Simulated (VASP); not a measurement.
# Ir (I4/mmm) in VASP: single point with LDA

Aim: the single point of Ir with LDA.

Everything below comes from runs of VASP 6.6.1. Logs are shortened: lines on timing, memory, paths and dates and some standing lists are left out, and cuts for length are marked.

## (1) The cell of the first run

Symmetry: I4/mmm, No. 139, tetragonal system. The conventional cell has a = 2.701 Å, b = 2.701 Å, c = 3.804 Å, α = 90.00°, β = 90.00°, γ = 90.00°. Within 3.6 Å of Ir (site symmetry 4/mmm) lie 12 Ir at 2.70 Å.

## (2) Single point, LDA

Input file INCAR:

```
PREC = Accurate
ENCUT = 560
EDIFF = 1E-6
ISMEAR = 0
SIGMA = 0.1
LREAL = F
LASPH = T
NELM = 120
ALGO = Normal
ISIF = 2
LWAVE = F
LCHARG = F
NBANDS = 24
GGA_COMPAT = F
```

Input file KPOINTS:

```
regular mesh
0
Gamma
  9 9 18
```

Input file POSCAR:

```
Ir
1.0
    3.8197500149      0.0000000000      0.0000000001
    0.0000000000      3.8197500149      0.0000000000
   -1.9098750075      0.0000000000      1.9018307523
Ir
2
Direct
    0.0000000000      0.0000000000      0.0000000000
    0.5000000000      0.5000000000      0.0000000000
```

Potentials or basis: VASP PAW LDA potentials, release 64 (Ir_sv_GW).

Command:

```sh
cat potpaw_LDA.64/Ir_sv_GW/POTCAR > POTCAR
mpirun -np 1 vasp_std > vasp.out
```

OUTCAR:

```text
PREC = Accurate
   ENCUT = 560
   EDIFF = 1E-6
   ISMEAR = 0
   LREAL = F
   LASPH = T
   NELM = 120
   ISIF = 2

 ion  position               nearest neighbor table
   1  0.000  0.000  0.000-   2 2.70   2 2.70   2 2.70   2 2.70   2 2.70   2 2.70   2 2.70   2 2.70

   2  0.500  0.500  0.000-   1 2.70   1 2.70   1 2.70   1 2.70   1 2.70   1 2.70   1 2.70   1 2.70

  LATTYP: Found a base centered orthorhombic cell.
 ALAT       =     3.8036615047
 B/A-ratio  =     1.0042297429
 C/A-ratio  =     1.0042297429

  Lattice vectors:

 A1 = (  -1.9098750075,   0.0000000000,   1.9018307523)
 A2 = (   1.9098750074,   0.0000000000,   1.9018307524)
 A3 = (   0.0000000000,   3.8197500149,   0.0000000000)

Analysis of symmetry for initial positions (statically):
=====================================================================
 Subroutine PRICEL returns following result:

  LATTYP: Found a body centered tetragonal cell.
 ALAT       =     2.7009711380
 C/A-ratio  =     1.4082569974

  Lattice vectors:

 A1 = (   0.0000000000,   1.9098750075,  -1.9018307524)
 A2 = (   0.0000000000,  -1.9098750074,  -1.9018307524)
 A3 = (  -1.9098750075,   0.0000000000,   1.9018307523)

   2 primitive cells build up your supercell.

 Routine SETGRP: Setting up the symmetry group for a
 base centered orthorhombic supercell.

 Subroutine GETGRP returns: Found  8 space group operations
 (whereof  8 operations were pure point group operations)
 out of a pool of  8 trial point group operations.

The static configuration has the point symmetry D_2h.

Analysis of symmetry for dynamics (positions and initial velocities):
=====================================================================
 Subroutine PRICEL returns following result:

  LATTYP: Found a body centered tetragonal cell.
 ALAT       =     2.7009711380
 C/A-ratio  =     1.4082569974

  Lattice vectors:

 A1 = (   0.0000000000,   1.9098750075,  -1.9018307524)
 A2 = (   0.0000000000,  -1.9098750074,  -1.9018307524)
 A3 = (  -1.9098750075,   0.0000000000,   1.9018307523)

   2 primitive cells build up your supercell.

 Routine SETGRP: Setting up the symmetry group for a
 base centered orthorhombic supercell.

 Subroutine GETGRP returns: Found  8 space group operations
 (whereof  8 operations were pure point group operations)
 out of a pool of  8 trial point group operations.

The dynamic configuration has the point symmetry D_2h.

 Subroutine INISYM returns: Found  8 space group operations
 (whereof  8 operations are pure point group operations),
 and found     2 'primitive' translations

----------------------------------------------------------------------------------------

                                     Primitive cell

  volume of cell :      13.8743

  direct lattice vectors                    reciprocal lattice vectors
     0.000000000  1.909875007 -1.901830752    -0.261797237  0.261797237 -0.262904572
     0.000000000 -1.909875007 -1.901830752    -0.261797237 -0.261797237 -0.262904572
    -1.909875008  0.000000000  1.901830752    -0.523594474  0.000000000 -0.000000000

  length of vectors
     2.695288993  2.695288993  2.695288993     0.454086336  0.454086336  0.523594474

  position of ions in fractional coordinates (direct lattice)
     0.000000000  0.000000000  0.000000000

  ion indices of the primitive-cell ions
   primitive index   ion index
                 1           1

----------------------------------------------------------------------------------------

 KPOINTS: regular mesh

Automatic generation of k-mesh.
 Grid dimensions read from file:
 generate k-points for:    9    9   18

 Generating k-lattice:

  Cartesian coordinates                     Fractional coordinates (reciprocal lattice)
     0.029088582  0.000000000  0.029211619     0.111111111  0.000000000  0.000000000
     0.000000000  0.029088582  0.000000000     0.000000000  0.111111111  0.000000000
    -0.000000000  0.000000000  0.029211619     0.000000000  0.000000000  0.055555556

  Length of vectors
     0.041224559  0.029088582  0.029211619

  Shift w.r.t. Gamma in fractional coordinates (k-lattice)
     0.000000000  0.000000000  0.000000000

 Subroutine IBZKPT returns following result:
 ===========================================

 Found    250 irreducible k-points:

 Following reciprocal coordinates:
            Coordinates               Weight
  0.000000  0.000000  0.000000      1.000000
  0.111111  0.000000 -0.000000      4.000000
  0.222222  0.000000  0.000000      4.000000
  0.333333  0.000000  0.000000      4.000000
  0.444444  0.000000  0.000000      4.000000
  0.000000  0.111111  0.000000      2.000000
[... 16 lines left out ...]
  0.222222  0.444444  0.000000      8.000000
  0.333333  0.444444  0.000000      8.000000
 [... further k-points ...]
   k-points           NKPTS =    250   k-points in BZ     NKDIM =    250   number of bands    NBANDS=     24
   number of dos      NEDOS =    301   number of ions     NIONS =      2
   total plane-waves  NPLWV =  21600
   dimension x,y,z NGX =    30 NGY =   30 NGZ =   24
   dimension x,y,z NGXF=    60 NGYF=   60 NGZF=   48
   ions per type =               2
   NGX,Y,Z   is equivalent  to a cutoff of  13.06, 13.06, 14.80 a.u.
   NGXF,Y,Z  is equivalent  to a cutoff of  26.11, 26.11, 29.61 a.u.
 SYSTEM =  unknown system
   PREC   = accura    normal or accurate (medium, high low for compatibility)
   ISTART =      0    job   : 0-new  1-cont  2-samecut
   ICHARG =      2    charge: 1-file 2-atom 10-const
   ISPIN  =      1    spin polarized calculation?
   LNONCOLLINEAR =      F non collinear calculations
   LSORBIT =      F    spin-orbit coupling
   LASPH  =      T    aspherical Exc in radial PAW
   ENCUT  =  560.0 eV  41.16 Ry    6.42 a.u.   7.37  7.37  5.20*2*pi/ulx,y,z
   NELM   =    120;   NELMIN=  2; NELMDL= -5     # of ELM steps
   EDIFF  = 0.1E-05   stopping-criterion for ELM
   LREAL  =      F    real-space projection
   EDIFFG = 0.1E-04   stopping-criterion for IOM
   NSW    =      0    number of steps for IOM
   IBRION =     -1    ionic relax: 0-MD 1-quasi-New 2-CG
   NFREE  =      0    steps in history (QN), initial steepest desc. (CG)
   ISIF   =      2    stress and relaxation
   ISYM   =      2    0-nonsym 1-usesym 2-fastsym
   POTIM  = 0.5000    time-step for ionic-motion
   TEBEG  =    0.0;   TEEND  =   0.0 temperature during run
   PSTRESS=    0.0 pullay stress
   NELECT =      34.0000    total number of electrons
   NUPDOWN=      -1.0000    fix difference up-down
   EMIN   =  10.00;   EMAX   =-10.00  energy-range for DOS
   EFERMI =   0.00;   METHOD = LEGACY
   ISMEAR =     0;   SIGMA  =   0.10  broadening in eV -4-tet -1-fermi 0-gaus
   EFERMI_NEDOS =   21; number of points for ismear=-14 and -15
   IALGO  =     38    algorithm
   IMIX   =      4    mixing-type and parameters
     AMIX     =   0.40;   BMIX     =  1.00
     AMIX_MAG =   1.60;   BMIX_MAG =  1.00
  volume/ion in A,a.u.               =      13.87        93.63
  Fermi-wavevector in a.u.,A,eV,Ry     =   1.751811  3.310443 41.754122  3.068841
  Thomas-Fermi vector in A             =   2.822263
   LORBIT       =      0    0 simple, 1 ext, 2 COOP (PROOUT), +10 PAW based schemes
   GGA     = CA    functional components
   LHFCALC =     F    Hartree Fock is set to
   AEXX    =    0.0000 exact exchange contribution
   IVDW    =     0    specifies the selected vdW correction
   LEPSILON=     F    determine dielectric tensor
   LRPA    =     F    only Hartree local field effects (RPA)
 non-spin polarized calculation
 Gauss-broadening in eV      SIGMA  =   0.10
  energy-cutoff  :      560.00
  volume of cell :       27.75
 maximum number of plane-waves:       880
 NGX is ok and might be reduce to    30

 number of electron      34.0000000 magnetization

 Free energy of the ion-electron system (eV)
  ---------------------------------------------------
  ext. energy  EPLUGINS =         0.00000000
  ---------------------------------------------------
  free energy    TOTEN  =       -21.82260255 eV

  energy without entropy =      -21.81413368  energy(sigma->0) =      -21.81836811

 E-fermi :  13.0498     XC(G=0): -14.9093

 val. band max:       13.0472245255   @ k =   0.2222   0.4444   0.1667
 cond. band min:      13.1217101104   @ k =   0.2222   0.2222   0.1111
 fundamental gap:      0.0744855848
 Fermi energy:        13.0498329814

 k-point     1 :       0.0000    0.0000    0.0000
  band No.  band energies     occupation
      1     -79.5614      2.00000
      2     -79.4652      2.00000
      3     -37.0128      2.00000
      4     -36.5206      2.00000
      5     -36.5174      2.00000
      6     -36.2052      2.00000
[... 16 lines left out ...]
     23      24.6690      0.00000
     24      26.6315      0.00000

 k-point     2 :       0.1111    0.0000   -0.0000
  band No.  band energies     occupation
      1     -79.5558      2.00000
      2     -79.4649      2.00000
      3     -36.9840      2.00000
      4     -36.5636      2.00000
      5     -36.5052      2.00000
      6     -36.2688      2.00000
[... 16 lines left out ...]
     23      25.5704      0.00000
     24      27.2805      0.00000

 k-point     3 :       0.2222    0.0000    0.0000
  band No.  band energies     occupation
      1     -79.5398      2.00000
      2     -79.4660      2.00000
      3     -36.9029      2.00000
      4     -36.6737      2.00000
      5     -36.4667      2.00000
      6     -36.4353      2.00000
[... 16 lines left out ...]
     23      27.8933      0.00000
     24      28.9178      0.00000

 k-point     4 :       0.3333    0.0000    0.0000
  band No.  band energies     occupation
      1     -79.5188      2.00000
      2     -79.4695      2.00000
      3     -36.7854      2.00000
      4     -36.7818      2.00000
      5     -36.6331      2.00000
      6     -36.4111      2.00000
[... 16 lines left out ...]
     23      27.5459      0.00000
     24      30.4338      0.00000

 k-point     5 :       0.4444    0.0000    0.0000
  band No.  band energies     occupation
      1     -79.4972      2.00000
      2     -79.4803      2.00000
      3     -36.8356      2.00000
      4     -36.7828      2.00000
      5     -36.6412      2.00000
      6     -36.5003      2.00000
[... 16 lines left out ...]
     23      26.2601      0.00000
     24      29.0817      0.00000

 k-point     6 :       0.0000    0.1111    0.0000
  band No.  band energies     occupation
      1     -79.5585      2.00000
      2     -79.4676      2.00000
      3     -36.9893      2.00000
      4     -36.5113      2.00000
      5     -36.5074      2.00000
      6     -36.2313      2.00000
[... 16 lines left out ...]
     23      25.1739      0.00000
     24      26.9646      0.00000
[... 379 lines left out ...]
 k-point    21 :       0.0000    0.4444    0.0000
  band No.  band energies     occupation
      1     -79.5214      2.00000
      2     -79.5051      2.00000
      3     -36.6940      2.00000
      4     -36.5537      2.00000
      5     -36.3901      2.00000
      6     -36.3895      2.00000
[... 16 lines left out ...]
     23      30.6981      0.00000
     24      30.8459      0.00000

 k-point    22 :       0.1111    0.4444   -0.0000
  band No.  band energies     occupation
      1     -79.5180      2.00000
      2     -79.5024      2.00000
      3     -36.7314      2.00000
      4     -36.6149      2.00000
      5     -36.3940      2.00000
      6     -36.3834      2.00000
[... 16 lines left out ...]
     23      30.6716      0.00000
     24      30.7853      0.00000

 k-point    23 :       0.2222    0.4444    0.0000
  band No.  band energies     occupation
      1     -79.5094      2.00000
      2     -79.4965      2.00000
      3     -36.8387      2.00000
      4     -36.7622      2.00000
      5     -36.3903      2.00000
      6     -36.3668      2.00000
[... 16 lines left out ...]
     23      29.2768      0.00000
     24      29.4213      0.00000

 k-point    24 :       0.3333    0.4444    0.0000
  band No.  band energies     occupation
      1     -79.4986      2.00000
      2     -79.4901      2.00000
      3     -36.9682      2.00000
      4     -36.9256      2.00000
      5     -36.3692      2.00000
      6     -36.3457      2.00000
[... 16 lines left out ...]
     23      27.5943      0.00000
     24      27.6490      0.00000

 [... further k-points ...]

------------------------ aborting loop because EDIFF is reached ----------------------------------------

  FORCE on cell =-STRESS in cart. coord.  units (eV):
  Direction    XX          YY          ZZ          XY          YZ          ZX
  --------------------------------------------------------------------------------------
  -------------------------------------------------------------------------------------
  Total       -0.3636783     -0.3635637     -0.0677812      0.0000000      0.0000000     -0.0000000
  in kB      -20.9984022    -20.9917866     -3.9136143      0.0000000      0.0000000     -0.0000000
  external PRESSURE =     -15.3012677 kB  Pullay stress =       0.0000000 kB

 VOLUME and BASIS-vectors are now :
 -----------------------------------------------------------------------------
  energy-cutoff  :      560.00
  volume of cell :       27.75
      direct lattice vectors                 reciprocal lattice vectors
     3.819750015  0.000000000  0.000000000     0.261797237  0.000000000  0.262904572
     0.000000000  3.819750015  0.000000000     0.000000000  0.261797237  0.000000000
    -1.909875007  0.000000000  1.901830752    -0.000000000  0.000000000  0.525809144

 POSITION                                       TOTAL-FORCE (eV/Angst)
 -----------------------------------------------------------------------------------
      0.00000      0.00000      0.00000        -0.000000     -0.000000      0.000000
      1.90988      1.90988      0.00000         0.000000      0.000000     -0.000000
 -----------------------------------------------------------------------------------
    total drift:                                0.000000      0.000000     -0.000000

  FREE ENERGIE OF THE ION-ELECTRON SYSTEM (eV)
  ---------------------------------------------------
  free  energy   TOTEN  =       -21.8226025454 eV

  energy  without entropy=      -21.8141336775  energy(sigma->0) =      -21.81836811
```

Run time: 3.6 min. Hardware: 1 thread of Intel Xeon Platinum 8375C at 2.90GHz (Ice Lake), shared host; peak memory 0.27 GiB.

Results:

```yaml
Free_energy: -21.8226 eV
Pressure: -1.5 GPa
Band_gap_on_the_k_mesh: zero (bands 17 and 18 overlap by 3.06 eV)
```

Stress tensor (GPa, compression positive):
```
-2.10  0.00  0.00
 0.00 -2.10  0.00
 0.00  0.00 -0.39
```

Caveat: spin-orbit coupling is left out, which moves the levels of the heavy elements.

The gap in the log of VASP goes by the Fermi energy; the results here count the filled bands.